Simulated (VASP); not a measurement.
A run of VASP 6.6.1:

File INCAR:

```
SYSTEM = TiAl
PREC = Accurate
ENCUT = 520
EDIFF = 1E-6
ISMEAR = 0
SIGMA = 0.1
LREAL = .FALSE.
LASPH = .TRUE.
NELM = 60
ALGO = Normal
ISIF = 2
LWAVE = .FALSE.
LCHARG = .FALSE.
GGA = PS
NBANDS = 14
```

The input KPOINTS:

```
Automatic mesh
0
G
  14 14 10
  0 0 0
```

File POSCAR:

```
TiAl
1.0
    2.7591465974      0.0000000000      0.0000000000
    0.0000000000      2.7591465974      0.0000000000
    0.0000000000      0.0000000000      3.9891196026
Ti Al
1 1
Direct
    0.5000000000      0.5000000000      0.5000000000
    0.0000000000      0.0000000000      0.0000000000
```

Potentials or basis: VASP PAW PBE potentials, release 64 (Ti_sv, Al).

Run with:

```bash
$ cat potpaw_PBE.64/Ti_sv/POTCAR potpaw_PBE.64/Al/POTCAR > POTCAR
$ mpirun -np 1 vasp_std > vasp.out
```

Hardware: 1 thread of AMD EPYC 9R45 96-Core Processor (Zen 5) (shared host).

Estimate the wall time of this run.

Wall time 34 s on 1 thread of AMD EPYC 9R45 96-Core Processor (Zen 5) (shared host), peak memory 0.19 GiB. Counts: scf iterations 14, k points 216.
